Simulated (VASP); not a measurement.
# Te2Mo in VASP: notebook

Runs on Te2Mo. Level: PBE+D3(BJ). Tasks: single point.

Everything below comes from runs of VASP 6.6.1. Logs are shortened: lines on timing, memory, paths and dates and some standing lists are left out, and cuts for length are marked.

### 1 The cell of the first run

The cell holds a slab with vacuum, 6 atoms: a = 3.504 Å, b = 3.504 Å, c = 24.768 Å, α = 90.00°, β = 90.00°, γ = 120.00°.

### 2 Single point, PBE+D3(BJ) (layers slid over each other)

File INCAR:

```
SYSTEM = Te2Mo
PREC = Accurate
ENCUT = 520
EDIFF = 1E-6
ISMEAR = 0
SIGMA = 0.05
LREAL = .FALSE.
LASPH = .TRUE.
NELM = 100
ALGO = Normal
ISIF = 2
LWAVE = .FALSE.
LCHARG = .FALSE.
LDIPOL = .TRUE.
IDIPOL = 3
DIPOL = 0.5 0.5 0.392
GGA = PE
IVDW = 12
NBANDS = 35
```

File KPOINTS:

```
regular mesh
0
G
  9 9 1
  0 0 0
```

File POSCAR:

```
Te2Mo
1.0
    3.5038818256      0.0000000000      0.0000000000
   -1.7519409128      3.0344506729      0.0000000000
    0.0000000000      0.0000000000     24.7677191314
Te Mo
4 2
Direct
    0.3333333333      0.6666666667      0.1816881069
    0.3333333333      0.6666666667      0.3284056769
    0.8333333333      0.6666666667      0.4547798490
    0.8333333333      0.6666666667      0.6014974190
    0.6666666667      0.3333333333      0.2550468919
    0.5000000000      1.0000000000      0.5281386340
```

Potentials or basis: VASP PAW PBE potentials, release 64 (Te, Mo_sv).

The run is started by

```console
> cat potpaw_PBE.64/Te/POTCAR potpaw_PBE.64/Mo_sv/POTCAR > POTCAR
> mpirun -np 1 vasp_std > vasp.out
```

OUTCAR:

```text
SYSTEM = Te2Mo
   PREC = Accurate
   ENCUT = 520
   EDIFF = 1E-6
   ISMEAR = 0
   LREAL = .FALSE.
   LASPH = .TRUE.
   NELM = 100
   ISIF = 2
   GGA = PE
   IVDW = 12
 IVDW          = 12

 ion  position               nearest neighbor table
   1  0.333  0.667  0.182-   5 2.72   5 2.72   5 2.72   2 3.63
   2  0.333  0.667  0.328-   5 2.72   5 2.72   5 2.72   3 3.59   3 3.59   1 3.63
   3  0.833  0.667  0.455-   6 2.72   6 2.72   6 2.72   2 3.59   2 3.59   4 3.63
   4  0.833  0.667  0.601-   6 2.72   6 2.72   6 2.72   3 3.63
   5  0.667  0.333  0.255-   2 2.72   1 2.72   2 2.72   1 2.72   2 2.72   1 2.72
   6  0.500  0.000  0.528-   4 2.72   3 2.72   4 2.72   3 2.72   4 2.72   3 2.72

  LATTYP: Found a hexagonal cell.
 ALAT       =     3.5038818256
 C/A-ratio  =     7.0686513884

  Lattice vectors:

 A1 = (   3.5038818256,   0.0000000000,   0.0000000000)
 A2 = (  -1.7519409128,   3.0344506729,   0.0000000000)
 A3 = (   0.0000000000,   0.0000000000,  24.7677191314)

Analysis of symmetry for initial positions (statically):
=====================================================================
 Subroutine PRICEL returns:
 Original cell was already a primitive cell.

 Routine SETGRP: Setting up the symmetry group for a
 hexagonal supercell.

 Subroutine GETGRP returns: Found  4 space group operations
 (whereof  2 operations were pure point group operations)
 out of a pool of 24 trial point group operations.

The static configuration has the point symmetry C_1h.
 The point group associated with its full space group is C_2h.

Analysis of symmetry for dynamics (positions and initial velocities):
=====================================================================
 Subroutine PRICEL returns:
 Original cell was already a primitive cell.

 Routine SETGRP: Setting up the symmetry group for a
 hexagonal supercell.

 Subroutine GETGRP returns: Found  4 space group operations
 (whereof  2 operations were pure point group operations)
 out of a pool of 24 trial point group operations.

The dynamic configuration has the point symmetry C_1h.
 The point group associated with its full space group is C_2h.

 Subroutine INISYM returns: Found  4 space group operations
 (whereof  2 operations are pure point group operations),
 and found     1 'primitive' translations

----------------------------------------------------------------------------------------

                                     Primitive cell

  volume of cell :     263.3392

  direct lattice vectors                    reciprocal lattice vectors
     3.503881826  0.000000000  0.000000000     0.285397753  0.164774470  0.000000000
    -1.751940913  3.034450673  0.000000000     0.000000000  0.329548939  0.000000000
     0.000000000  0.000000000 24.767719131     0.000000000  0.000000000  0.040375135

  length of vectors
     3.503881826  3.503881826 24.767719131     0.329548939  0.329548939  0.040375135

  position of ions in fractional coordinates (direct lattice)
     0.333333333  0.666666667  0.181688107
     0.333333333  0.666666667  0.328405677
     0.833333333  0.666666667  0.454779849
     0.833333333  0.666666667  0.601497419
     0.666666667  0.333333333  0.255046892
     0.500000000  0.000000000  0.528138634

  ion indices of the primitive-cell ions
   primitive index   ion index
                 1           1
                 2           2
                 3           3
                 4           4
                 5           5
                 6           6

----------------------------------------------------------------------------------------

 KPOINTS: regular mesh

Automatic generation of k-mesh.
 Grid dimensions read from file:
 generate k-points for:    9    9    1

 Generating k-lattice:

  Cartesian coordinates                     Fractional coordinates (reciprocal lattice)
     0.031710861  0.018308274  0.000000000     0.111111111 -0.000000000  0.000000000
     0.000000000  0.036616549  0.000000000     0.000000000  0.111111111  0.000000000
     0.000000000  0.000000000  0.040375135     0.000000000  0.000000000  1.000000000

  Length of vectors
     0.036616549  0.036616549  0.040375135

  Shift w.r.t. Gamma in fractional coordinates (k-lattice)
     0.000000000  0.000000000  0.000000000

 Subroutine IBZKPT returns following result:
 ===========================================

 Found     25 irreducible k-points:

 Following reciprocal coordinates:
            Coordinates               Weight
  0.000000  0.000000  0.000000      1.000000
  0.111111  0.000000  0.000000      4.000000
  0.000000  0.111111  0.000000      2.000000
  0.222222  0.000000  0.000000      4.000000
  0.000000  0.222222  0.000000      2.000000
  0.333333 -0.000000  0.000000      4.000000
[... 16 lines left out ...]
 -0.222222 -0.444444  0.000000      4.000000
  0.444444  0.333333  0.000000      4.000000
   k-points           NKPTS =     25   k-points in BZ     NKDIM =     25   number of bands    NBANDS=     35
   number of dos      NEDOS =    301   number of ions     NIONS =      6
   total plane-waves  NPLWV = 150528
   dimension x,y,z NGX =    28 NGY =   28 NGZ =  192
   dimension x,y,z NGXF=    56 NGYF=   56 NGZF=  384
   ions per type =               4   2
   NGX,Y,Z   is equivalent  to a cutoff of  13.28, 13.28, 12.89 a.u.
   NGXF,Y,Z  is equivalent  to a cutoff of  26.57, 26.57, 25.77 a.u.
 SYSTEM =  Te2Mo
   PREC   = accura    normal or accurate (medium, high low for compatibility)
   ISTART =      0    job   : 0-new  1-cont  2-samecut
   ICHARG =      2    charge: 1-file 2-atom 10-const
   ISPIN  =      1    spin polarized calculation?
   LNONCOLLINEAR =      F non collinear calculations
   LSORBIT =      F    spin-orbit coupling
   LASPH  =      T    aspherical Exc in radial PAW
   ENCUT  =  520.0 eV  38.22 Ry    6.18 a.u.   6.51  6.51 46.05*2*pi/ulx,y,z
   NELM   =    100;   NELMIN=  2; NELMDL= -5     # of ELM steps
   EDIFF  = 0.1E-05   stopping-criterion for ELM
   LREAL  =      F    real-space projection
   EDIFFG = 0.1E-04   stopping-criterion for IOM
   NSW    =      0    number of steps for IOM
   IBRION =     -1    ionic relax: 0-MD 1-quasi-New 2-CG
   NFREE  =      0    steps in history (QN), initial steepest desc. (CG)
   ISIF   =      2    stress and relaxation
   ISYM   =      2    0-nonsym 1-usesym 2-fastsym
   POTIM  = 0.5000    time-step for ionic-motion
   TEBEG  =    0.0;   TEEND  =   0.0 temperature during run
   PSTRESS=    0.0 pullay stress
   NELECT =      52.0000    total number of electrons
   NUPDOWN=      -1.0000    fix difference up-down
   EMIN   =  10.00;   EMAX   =-10.00  energy-range for DOS
   EFERMI =   0.00;   METHOD = LEGACY
   ISMEAR =     0;   SIGMA  =   0.05  broadening in eV -4-tet -1-fermi 0-gaus
   EFERMI_NEDOS =   21; number of points for ismear=-14 and -15
   IALGO  =     38    algorithm
   IMIX   =      4    mixing-type and parameters
     AMIX     =   0.40;   BMIX     =  1.00
     AMIX_MAG =   1.60;   BMIX_MAG =  1.00
  volume/ion in A,a.u.               =      43.89       296.18
  Fermi-wavevector in a.u.,A,eV,Ry     =   0.953317  1.801508 12.365161  0.908814
  Thomas-Fermi vector in A             =   2.081961
   LORBIT       =      0    0 simple, 1 ext, 2 COOP (PROOUT), +10 PAW based schemes
   GGA     = PE    functional components
   LHFCALC =     F    Hartree Fock is set to
   AEXX    =    0.0000 exact exchange contribution
   IVDW    =    12    specifies the selected vdW correction
   LEPSILON=     F    determine dielectric tensor
   LRPA    =     F    only Hartree local field effects (RPA)
 non-spin polarized calculation
 Gauss-broadening in eV      SIGMA  =   0.05
  energy-cutoff  :      520.00
  volume of cell :      263.34
 maximum number of plane-waves:      7173
 NGX is ok and might be reduce to    28

 dipolmoment           0.000000      0.000000      0.000070 electrons x Angstroem

 number of electron      51.9999997 magnetization

 dipolmoment           0.000000      0.000000     -0.000001 electrons x Angstroem

 Free energy of the ion-electron system (eV)
  ---------------------------------------------------
  ext. energy  EPLUGINS =         0.00000000
  ---------------------------------------------------
  free energy    TOTEN  =       -35.86228304 eV

  energy without entropy =      -35.86228304  energy(sigma->0) =      -35.86228304

 E-fermi :   2.9955     XC(G=0):  -6.3357

 val. band max:        2.7688302046   @ k =   0.0000   0.0000   0.0000
 cond. band min:       3.5292212840   @ k =  -0.1111   0.3333   0.0000
 fundamental gap:      0.7603910795
 Fermi energy:         2.9955470532

 k-point     1 :       0.0000    0.0000    0.0000
  band No.  band energies     occupation
      1     -58.1775      2.00000
      2     -58.1775      2.00000
      3     -32.3554      2.00000
      4     -32.3554      2.00000
      5     -32.2115      2.00000
      6     -32.2115      2.00000
[... 27 lines left out ...]
     34       6.1275      0.00000
     35       6.6820      0.00000

 k-point     2 :       0.1111    0.0000    0.0000
  band No.  band energies     occupation
      1     -58.1763      2.00000
      2     -58.1763      2.00000
      3     -32.3519      2.00000
      4     -32.3519      2.00000
      5     -32.2274      2.00000
      6     -32.2274      2.00000
[... 27 lines left out ...]
     34       5.7866      0.00000
     35       6.9226      0.00000

 k-point     3 :       0.0000    0.1111    0.0000
  band No.  band energies     occupation
      1     -58.1763      2.00000
      2     -58.1763      2.00000
      3     -32.3519      2.00000
      4     -32.3519      2.00000
      5     -32.2274      2.00000
      6     -32.2274      2.00000
[... 27 lines left out ...]
     34       5.9854      0.00000
     35       6.9160      0.00000
[... 723 lines left out ...]
 k-point    23 :      -0.2222   -0.4444    0.0000
  band No.  band energies     occupation
      1     -58.1665      2.00000
      2     -58.1665      2.00000
      3     -32.3301      2.00000
      4     -32.3301      2.00000
      5     -32.3198      2.00000
      6     -32.3198      2.00000
[... 27 lines left out ...]
     34       6.6802      0.00000
     35       6.8116      0.00000

 k-point    24 :       0.4444    0.3333    0.0000
  band No.  band energies     occupation
      1     -58.1665      2.00000
      2     -58.1665      2.00000
      3     -32.3272      2.00000
      4     -32.3272      2.00000
      5     -32.3229      2.00000
      6     -32.3229      2.00000
[... 27 lines left out ...]
     34       6.3912      0.00000
     35       7.2991      0.00000

 [... further k-points ...]

------------------------ aborting loop because EDIFF is reached ----------------------------------------

 vacuum level on the upper side and lower side of the slab       (xc-potential included)        -0.137        -0.138

 Edisp (eV)   -2.86754

 E8    (eV) :    -1.3564

  FORCE on cell =-STRESS in cart. coord.  units (eV):
  Direction    XX          YY          ZZ          XY          YZ          ZX
  --------------------------------------------------------------------------------------
  -------------------------------------------------------------------------------------
  Total       0.40090    -0.18786     0.66089     0.00000    -0.28270     0.00000
  in kB       2.43911    -1.14298     4.02089     0.00000    -1.71997     0.00000
  external pressure =        1.77 kB  Pullay stress =        0.00 kB

 VOLUME and BASIS-vectors are now :
 -----------------------------------------------------------------------------
  energy-cutoff  :      520.00
  volume of cell :      263.34
      direct lattice vectors                 reciprocal lattice vectors
     3.503881826  0.000000000  0.000000000     0.285397753  0.164774470  0.000000000
    -1.751940913  3.034450673  0.000000000     0.000000000  0.329548939  0.000000000
     0.000000000  0.000000000 24.767719131     0.000000000  0.000000000  0.040375135

 POSITION                                       TOTAL-FORCE (eV/Angst)
 -----------------------------------------------------------------------------------
     -0.00000      2.02297      4.50000         0.000000     -0.016234      0.002400
     -0.00000      2.02297      8.13386         0.000000      0.028963     -0.215065
      1.75194      2.02297     11.26386         0.000000     -0.028963      0.215065
      1.75194      2.02297     14.89772         0.000000      0.016234     -0.002400
      1.75194      1.01148      6.31693        -0.000000      0.053498     -0.009969
      1.75194      0.00000     13.08079         0.000000     -0.053498      0.009969
 -----------------------------------------------------------------------------------
    total drift:                               -0.000000      0.000000     -0.000064

  FREE ENERGIE OF THE ION-ELECTRON SYSTEM (eV)
  ---------------------------------------------------
  free  energy   TOTEN  =       -38.7298182186 eV

  energy  without entropy=      -38.7298182186  energy(sigma->0) =      -38.72981822

 vacuum level on the upper side and lower side of the slab         7.203         7.202
```

It took 8.7 min on 1 thread of Intel Xeon Platinum 8259CL at 2.50GHz (Skylake/Cascade Lake), shared host; peak memory 0.48 GiB.

What came out:

* Free energy: -38.7298 eV
* Largest force: 0.217 eV/Å
* Band gap on the k mesh: 0.76 eV (least direct gap 1.12 eV)
* Dispersion energy per atom: -0.478 eV

Forces in eV/Å, atoms in the order of the input:
```
Te   0.000 -0.016  0.002
Te   0.000  0.029 -0.215
Te   0.000 -0.029  0.215
Te   0.000  0.016 -0.002
Mo   0.000  0.053 -0.010
Mo   0.000 -0.053  0.010
```

Caveat: the cell differs from its parent crystal (layers slid over each other); spin-orbit coupling is left out, which moves the levels of the heavy elements.

### 3 Single point, PBE+D3(BJ) (layers slid over each other)

File INCAR:

```
PREC     = Accurate       # precision mode
ENCUT    = 520            # plane-wave cutoff, eV
EDIFF    = 1E-7           # SCF threshold, eV
ISMEAR   = 0              # smearing method
SIGMA    = 0.05           # smearing width, eV
LREAL    = F              # projectors in reciprocal space
LASPH    = T              # aspherical terms in the spheres
NELM     = 100            # most SCF steps
ALGO     = Normal         # electronic algorithm
ISIF     = 2              # what is computed and relaxed
LWAVE    = F              # write WAVECAR
LCHARG   = F              # write CHGCAR
LDIPOL   = T            
IDIPOL   = 3            
DIPOL    = 0.5 0.5 0.428
GGA      = PE             # functional
IVDW     = 12             # dispersion correction
NBANDS   = 35             # bands
```

File KPOINTS:

```
regular mesh
0
Gamma
  9 9 1
```

File POSCAR:

```
Te2Mo
1.0
    3.5038818256      0.0000000000      0.0000000000
   -1.7519409128      3.0344506729      0.0000000000
    0.0000000000      0.0000000000     24.7677191314
Te Mo
4 2
Direct
    0.3333333333      0.6666666667      0.1816881069
    0.3333333333      0.6666666667      0.3284056769
    0.8333333333      0.6666666667      0.5274550917
    0.8333333333      0.6666666667      0.6741726617
    0.6666666667      0.3333333333      0.2550468919
    0.5000000000      1.0000000000      0.6008138767
```

Potentials or basis: VASP PAW PBE potentials, release 64 (Te, Mo_sv).

The run is started by

```console
> cat potpaw_PBE.64/Te/POTCAR potpaw_PBE.64/Mo_sv/POTCAR > POTCAR
> mpirun -np 1 vasp_std > vasp.out
```

Run time: 7.3 min. Hardware: 1 thread of AMD EPYC 7R43 (Zen 3), shared host; peak memory 0.44 GiB.

Results (log left out):

- Free energy: -38.5897 eV
- Largest force: 0.094 eV/Å
- Band gap on the k mesh: 1.18 eV
- Dispersion energy per atom: -0.428 eV

Forces in eV/Å, atoms in the order of the input:
```
Te   0.000  0.000 -0.009
Te   0.000  0.001  0.094
Te   0.000 -0.001 -0.094
Te   0.000  0.000  0.009
Mo   0.000  0.001  0.016
Mo   0.000 -0.001 -0.016
```

Levels at points of the mesh, in eV from the valence-band top:
| k point | band 22 | band 23 | band 24 | band 25 | band 26 | band 27 | band 28 | band 29 | band 30 | band 31 |
| --- | --- | --- | --- | --- | --- | --- | --- | --- | --- | --- |
| (0.00, 0.00, 0.00) | -0.83 | -0.83 | -0.83 | -0.65 | -0.49 | 3.20 | 3.20 | 3.20 | 3.21 | 3.47 |

Caveat: the cell differs from its parent crystal (layers slid over each other); spin-orbit coupling is left out, which moves the levels of the heavy elements.
